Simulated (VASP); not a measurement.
Wanted: the native input for a VASP 6.6.1 run.

```yaml
Task: single point
Functional: r2SCAN
Potentials_or_basis: VASP PAW PBE potentials, release 64 (Zn, Se)
Cutoff: 550 eV
k_mesh: 8 × 8 × 8
Occupations: gaussian, width 0.01 eV
Spin: no spin polarisation
Dipole_correction: no
Further_INCAR_settings: ALGO = Normal; EDIFF = 1e-06; NBANDS = 16
```

The system is ZnSe.

```
CELL_PARAMETERS angstrom
0.00000 2.81877 2.81877
2.81877 0.00000 2.81877
2.81877 2.81877 0.00000
ATOMIC_POSITIONS crystal
Zn 0.00000 0.00000 0.00000
Se 0.75000 0.75000 0.75000
```

These files were run (other wordings do the same):

POSCAR

```
ZnSe
1.0
    0.0000000000      2.8187650463      2.8187650463
    2.8187650463      0.0000000000      2.8187650463
    2.8187650463      2.8187650463      0.0000000000
Zn Se
1 1
Direct
    0.0000000000      0.0000000000      0.0000000000
    0.7500000000      0.7500000000      0.7500000000
```

INCAR.step1

```
SYSTEM = ZnSe
PREC     = Accurate       ! precision mode
ENCUT    = 550            ! plane-wave cutoff, eV
ISMEAR   = 0              ! smearing method
SIGMA    = 0.01           ! smearing width, eV
LREAL    = .False.        ! projectors in reciprocal space
LASPH    = .True.         ! aspherical terms in the spheres
NELM     = 120            ! most SCF steps
NBANDS   = 16             ! bands
GGA      = PE             ! functional
ALGO     = Normal         ! electronic algorithm
EDIFF    = 1E-5           ! SCF threshold, eV
LWAVE    = .True.         ! write WAVECAR
LCHARG   = .False.        ! write CHGCAR
GGA_COMPAT= .False.
```

INCAR.step2

```
SYSTEM = ZnSe
PREC     = Accurate       ! precision mode
ENCUT    = 550            ! plane-wave cutoff, eV
EDIFF    = 1E-6           ! SCF threshold, eV
ISMEAR   = 0              ! smearing method
SIGMA    = 0.01           ! smearing width, eV
LREAL    = .False.        ! projectors in reciprocal space
LASPH    = .True.         ! aspherical terms in the spheres
NELM     = 120            ! most SCF steps
ALGO     = Normal         ! electronic algorithm
ISIF     = 2              ! what is computed and relaxed
LWAVE    = .False.        ! write WAVECAR
LCHARG   = .False.        ! write CHGCAR
METAGGA  = R2SCAN         ! meta-GGA
LMIXTAU  = .True.       
NBANDS   = 16             ! bands
ISTART   = 1            
GGA_COMPAT= .False.
```

KPOINTS

```
regular mesh
0
Gamma
  8 8 8
  0 0 0
```

Potentials or basis: VASP PAW PBE potentials, release 64 (Zn, Se).

Launch:

```bash
$ cat potpaw_PBE.64/Zn/POTCAR potpaw_PBE.64/Se/POTCAR > POTCAR
$ cp INCAR.step1 INCAR
$ mpirun -np 1 vasp_std > vasp.out
$ cp INCAR.step2 INCAR
$ mpirun -np 1 vasp_std > vasp.out
```

Results of the run:

```
Pressure               : 1.1 GPa
Band gap on the k mesh : 1.94 eV
```

Caveat: the PAW data sets were made with another functional, which shifts forces and pressure a little.

Run time: 3.2 min on 1 thread of Intel Xeon 8481C, on a shared host, peak memory 0.18 GiB.
